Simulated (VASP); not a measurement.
# NaH (Fm-3m) in VASP: G0W0 quasiparticle levels with PBE

Aim: the G0W0 quasiparticle levels of NaH with PBE.

All numbers are computed with VASP 6.6.1; they aren't measurements. Logs are shortened: lines on timing, memory, paths and dates and some standing lists are left out, and cuts for length are marked.

### Step 1. The cell of the first run

It takes space group Fm-3m (No. 225, cubic). The conventional cell has a = 4.843 Å, b = 4.843 Å, c = 4.843 Å, α = 90.00°, β = 90.00°, γ = 90.00°. Na (site symmetry m-3m) has 6 H at 2.42 Å within 3.2 Å. H (site symmetry m-3m) has 6 Na at 2.42 Å within 3.2 Å.

### Step 2. G0W0 quasiparticle levels, PBE

The input, POSCAR:

```
NaH
1.0
    0.0000000000      2.4214874114      2.4214874114
    2.4214874114      0.0000000000      2.4214874114
    2.4214874114      2.4214874114      0.0000000000
Na H
1 1
Direct
    0.0000000000      0.0000000000      0.0000000000
    0.5000000000      0.5000000000      0.5000000000
```

The input, INCAR.step1:

```
ALGO = Normal
EDIFF = 1E-8
ENCUT = 500
GGA = PE
ISMEAR = 0
LASPH = T
LCHARG = F
LREAL = F
LWAVE = T
NELM = 60
PREC = Accurate
SIGMA = 0.01
```

The input, INCAR.step2:

```
ALGO = Exact
EDIFF = 1E-8
ENCUT = 500
GGA = PE
ISMEAR = 0
ISTART = 1
LASPH = T
LCHARG = F
LOPTICS = T
LREAL = F
LWAVE = T
NBANDS = 123
NELM = 1
PREC = Accurate
SIGMA = 0.01
```

The input, INCAR.step3:

```
ALGO = EVGW0
EDIFF = 1E-8
ENCUT = 500
ENCUTGW = 150.0
GGA = PE
ISMEAR = 0
ISTART = 1
LASPH = T
LCHARG = F
LREAL = F
LWAVE = F
NBANDS = 123
NBANDSGW = 13
NELMGW = 1
NOMEGA = 96
OMEGAMAX = 20
PREC = Accurate
PRECFOCK = Fast
SIGMA = 0.01
```

The input, KPOINTS:

```
k-points
0
Gamma
  6 6 6
```

Potentials or basis: VASP PAW PBE potentials, release 64 (Na_sv_GW, H_GW).

The run is started by

```
> cat potpaw_PBE.64/Na_sv_GW/POTCAR potpaw_PBE.64/H_GW/POTCAR > POTCAR
> cp INCAR.step1 INCAR
> mpirun -np 1 vasp_std > vasp.out
> cp INCAR.step2 INCAR
> mpirun -np 1 vasp_std > vasp.out
> cp INCAR.step3 INCAR
> mpirun -np 1 vasp_std > vasp.out
```

OUTCAR:

```text
EDIFF = 1E-8
   ENCUT = 500
   ENCUTGW = 150.0
   GGA = PE
   ISMEAR = 0
   ISTART = 1
   LASPH = T
   LREAL = F
   NELMGW = 1
   PREC = Accurate
   PRECFOCK = Fast

 ion  position               nearest neighbor table
   1  0.000  0.000  0.000-
   2  0.500  0.500  0.500-

  LATTYP: Found a face centered cubic cell.
 ALAT       =     4.8429748228

  Lattice vectors:

 A1 = (   0.0000000000,   2.4214874114,   2.4214874114)
 A2 = (   2.4214874114,   0.0000000000,   2.4214874114)
 A3 = (   2.4214874114,   2.4214874114,   0.0000000000)

Analysis of symmetry for initial positions (statically):
=====================================================================
 Subroutine PRICEL returns:
 Original cell was already a primitive cell.

 Routine SETGRP: Setting up the symmetry group for a
 face centered cubic supercell.

 Subroutine GETGRP returns: Found 48 space group operations
 (whereof 48 operations were pure point group operations)
 out of a pool of 48 trial point group operations.

The static configuration has the point symmetry O_h .

Analysis of symmetry for dynamics (positions and initial velocities):
=====================================================================
 Subroutine PRICEL returns:
 Original cell was already a primitive cell.

 Routine SETGRP: Setting up the symmetry group for a
 face centered cubic supercell.

 Subroutine GETGRP returns: Found 48 space group operations
 (whereof 48 operations were pure point group operations)
 out of a pool of 48 trial point group operations.

The dynamic configuration has the point symmetry O_h .

 Subroutine INISYM returns: Found 48 space group operations
 (whereof 48 operations are pure point group operations),
 and found     1 'primitive' translations

----------------------------------------------------------------------------------------

                                     Primitive cell

  volume of cell :      28.3973

  direct lattice vectors                    reciprocal lattice vectors
     0.000000000  2.421487411  2.421487411    -0.206484658  0.206484658  0.206484658
     2.421487411  0.000000000  2.421487411     0.206484658 -0.206484658  0.206484658
     2.421487411  2.421487411  0.000000000     0.206484658  0.206484658 -0.206484658

  length of vectors
     3.424500338  3.424500338  3.424500338     0.357641919  0.357641919  0.357641919

  position of ions in fractional coordinates (direct lattice)
     0.000000000  0.000000000  0.000000000
     0.500000000  0.500000000  0.500000000

  ion indices of the primitive-cell ions
   primitive index   ion index
                 1           1
                 2           2

----------------------------------------------------------------------------------------

 KPOINTS: k-points

Automatic generation of k-mesh.
 Grid dimensions read from file:
 generate k-points for:    6    6    6

 Generating k-lattice:

  Cartesian coordinates                     Fractional coordinates (reciprocal lattice)
    -0.034414110  0.034414110  0.034414110     0.166666667  0.000000000  0.000000000
     0.034414110 -0.034414110  0.034414110     0.000000000  0.166666667  0.000000000
     0.034414110  0.034414110 -0.034414110     0.000000000  0.000000000  0.166666667

  Length of vectors
     0.059606986  0.059606986  0.059606986

  Shift w.r.t. Gamma in fractional coordinates (k-lattice)
     0.000000000  0.000000000  0.000000000

 Subroutine IBZKPT returns following result:
 ===========================================

 Found     16 irreducible k-points:

 Following reciprocal coordinates:
            Coordinates               Weight
  0.000000  0.000000  0.000000      1.000000
  0.166667  0.000000  0.000000      8.000000
  0.333333  0.000000  0.000000      8.000000
  0.500000  0.000000  0.000000      4.000000
  0.166667  0.166667  0.000000      6.000000
  0.333333  0.166667  0.000000     24.000000
[... 8 lines left out ...]
 -0.333333  0.333333  0.166667     24.000000
 -0.333333  0.500000  0.166667     12.000000
   k-points           NKPTS =     16   k-points in BZ     NKDIM =    216   number of bands    NBANDS=    123
   number of dos      NEDOS =    301   number of ions     NIONS =      2
   total plane-waves  NPLWV =  21952
   dimension x,y,z NGX =    28 NGY =   28 NGZ =   28
   dimension x,y,z NGXF=    56 NGYF=   56 NGZF=   56
   ions per type =               1   1
   NGX,Y,Z   is equivalent  to a cutoff of  13.59, 13.59, 13.59 a.u.
   NGXF,Y,Z  is equivalent  to a cutoff of  27.19, 27.19, 27.19 a.u.
 SYSTEM =  unknown system
   PREC   = accura    normal or accurate (medium, high low for compatibility)
   ISTART =      1    job   : 0-new  1-cont  2-samecut
   ICHARG =      0    charge: 1-file 2-atom 10-const
   ISPIN  =      1    spin polarized calculation?
   LNONCOLLINEAR =      F non collinear calculations
   LSORBIT =      F    spin-orbit coupling
   LASPH  =      T    aspherical Exc in radial PAW
   ENCUT  =  500.0 eV  36.75 Ry    6.06 a.u.   6.24  6.24  6.24*2*pi/ulx,y,z
   NELM   =     60;   NELMIN=  2; NELMDL=  0     # of ELM steps
   EDIFF  = 0.1E-07   stopping-criterion for ELM
   LREAL  =      F    real-space projection
   EDIFFG = 0.1E-06   stopping-criterion for IOM
   NSW    =      0    number of steps for IOM
   IBRION =     -1    ionic relax: 0-MD 1-quasi-New 2-CG
   NFREE  =      0    steps in history (QN), initial steepest desc. (CG)
   ISIF   =      0    stress and relaxation
   ISYM   =      3    0-nonsym 1-usesym 2-fastsym
   POTIM  = 0.5000    time-step for ionic-motion
   TEBEG  =    0.0;   TEEND  =   0.0 temperature during run
   PSTRESS=    0.0 pullay stress
   NELECT =      10.0000    total number of electrons
   NUPDOWN=      -1.0000    fix difference up-down
   EMIN   =  10.00;   EMAX   =-10.00  energy-range for DOS
   EFERMI =   0.00;   METHOD = LEGACY
   ISMEAR =     0;   SIGMA  =   0.01  broadening in eV -4-tet -1-fermi 0-gaus
   EFERMI_NEDOS =   21; number of points for ismear=-14 and -15
   IALGO  =     38    algorithm
   IMIX   =      4    mixing-type and parameters
     AMIX     =   0.40;   BMIX     =  1.00
     AMIX_MAG =   1.60;   BMIX_MAG =  1.00
  volume/ion in A,a.u.               =      14.20        95.82
  Fermi-wavevector in a.u.,A,eV,Ry     =   1.156066  2.184648 18.184030  1.336489
  Thomas-Fermi vector in A             =   2.292689
   LORBIT       =      0    0 simple, 1 ext, 2 COOP (PROOUT), +10 PAW based schemes
   GGA     = PE    functional components
   LHFCALC =     T    Hartree Fock is set to
   PRECFOCK=fast      Normal, Fast or Accurate (Low or Medium for compatibility)
   ENCUT4O =  -1.0   cutoff for four orbital integrals eV
   NKREDX  =     1    reduce k-point grid by
   NKREDY  =     1    reduce k-point grid by
   NKREDZ  =     1    reduce k-point grid by
   AEXX    =    1.0000 exact exchange contribution
   HFSCREEN=    0.0000 screening length (either q_TF or 0.3 A-1)
   HFSCREENC=   0.0000 screening length for correlation (either q_TF or 0.3 A-1)
   ENCUTFOCK=  -1.0 apply spherical cutoff to Coloumb kernel
   IVDW    =     0    specifies the selected vdW correction
   LEPSILON=     F    determine dielectric tensor
   LRPA    =     F    only Hartree local field effects (RPA)
   LRPAFORCE           =     F    calculate RPA forces
   ENCUTGW             = 150.0    cutoff for response function in eV
   ENCUTGWSOFT         = 120.0    soft cutoff for Coulomb kernel in GW response function in eV
   ENCUTLF             =  -1.0    cutoff for local field effects
   NELMGW              =     1    number of iterations in solving QP/BSE equation
   NELMHF              =     1    number of iterations in the inner HF iteration
   NKREDLFX            =     1    NKREDLFY  =   1   NKREDLFZ  =   1
 non-spin polarized calculation
 Gauss-broadening in eV      SIGMA  =   0.01
  energy-cutoff  :      500.00
  volume of cell :       28.40
 maximum number of plane-waves:       745
 NGX is ok and might be reduce to    28
   NGX = 13   NGY = 13   NGZ = 13
 maximum number of plane-waves:       127

 QP shifts <psi_nk| G(iteration)W_0 |psi_nk>: iteration 1
 for sc-GW calculations column KS-energies equals QP-energies in previous step
 and V_xc(KS)=  KS-energies - (<T + V_ion + V_H > + <T+V_H+V_ion>^1  + <V_x>^1)

 k-point   1 :       0.0000    0.0000    0.0000
  band No.  KS-energies  QP-energies   sigma(KS)   V_xc(KS)     V^pw_x(r,r')   Z            occupation Imag(sigma)

      1     -51.4100     -59.7056     -40.6672     -29.2655     -49.1312       0.7276       2.0000       0.2827
      2     -23.3146     -28.3437     -35.1210     -28.3855     -41.4282       0.7467       2.0000       0.0725
      3     -23.3146     -28.3437     -35.1210     -28.3855     -41.4282       0.7467       2.0000       0.0725
      4     -23.3146     -28.3437     -35.1210     -28.3855     -41.4282       0.7467       2.0000       0.0725
      5      -4.7906      -6.3318     -11.1250      -8.8264     -13.8166       0.6705       2.0000       0.1615
      6       9.1761       9.9319      -9.6135     -10.7228      -4.9418       0.6813       0.0000      -0.2687
      7      14.3526      14.8174      -5.7756      -6.3758      -1.2228       0.7743       0.0000      -0.7556
      8      14.3526      14.8174      -5.7756      -6.3758      -1.2228       0.7743       0.0000      -0.7556
      9      14.3526      14.8174      -5.7756      -6.3758      -1.2228       0.7743       0.0000      -0.7556
     10      15.1964      16.3968      -7.2789      -8.6763      -2.8285       0.8590       0.0000      -0.9401
     11      15.1964      16.3968      -7.2789      -8.6763      -2.8285       0.8590       0.0000      -0.9401
     12      15.1964      16.3968      -7.2789      -8.6763      -2.8285       0.8590       0.0000      -0.9401
     13      16.1623      16.3825      -5.0693      -5.3371      -0.5754       0.8224       0.0000      -1.2983

 k-point   2 :       0.1667    0.0000    0.0000
  band No.  KS-energies  QP-energies   sigma(KS)   V_xc(KS)     V^pw_x(r,r')   Z            occupation Imag(sigma)
[... 239 lines left out ...]
      1     -51.4013     -59.8064     -40.6834     -29.2829     -49.1498       0.7373       2.0000       0.2828
      2     -23.3833     -28.3549     -34.9284     -28.2055     -41.2228       0.7395       2.0000       0.0757
      3     -23.3582     -28.3418     -35.0002     -28.2742     -41.3006       0.7409       2.0000       0.0741
      4     -23.3470     -28.3377     -35.0348     -28.3025     -41.3360       0.7413       2.0000       0.0739
      5      -1.2450      -2.8151     -12.6331     -10.5172     -14.1474       0.7420       2.0000       0.0533
      6       4.0351       4.6848      -6.5683      -7.3851      -3.4122       0.7953       0.0000      -0.0651
      7       5.9060       6.5437      -6.3072      -7.1304      -2.7660       0.7747       0.0000      -0.0896
      8       7.4845       8.3515      -6.9603      -8.1033      -3.1299       0.7585       0.0000      -0.1175
      9      13.7181      14.2526      -6.2170      -6.8872      -1.6951       0.7975       0.0000      -0.7500
     10      13.8100      14.7073      -8.0283      -9.1847      -3.2761       0.7760       0.0000      -0.7722
     11      19.4796      20.7030      -7.3280      -8.8073      -2.4869       0.8270       0.0000      -1.2911
     12      19.6723      20.4479      -5.8710      -6.7779      -1.3055       0.8552       0.0000      -1.3206
     13      23.4847      24.7515      -7.3240      -8.8768      -2.3191       0.8158       0.0000      -1.5301
```

Wall time 4 min (1 thread of Intel Xeon 6975P-C (Granite Rapids), shared host); peak memory 0.61 GiB.

Results:

| Quantity | Value |
| --- | --- |
| Quasiparticle gap | 6.06 eV |
| Least direct quasiparticle gap | 6.91 eV |
| Band gap of the starting levels on the mesh | 3.80 eV |
| Least direct gap of the starting levels on the mesh | 4.61 eV |

Caveat: the k points lie up to 0.37 Å⁻¹ apart; bands, screening cutoff and mesh are small and nothing is extrapolated, so the quasiparticle values aren't converged; the structure was generated, so it needn't be the stable form of NaH.
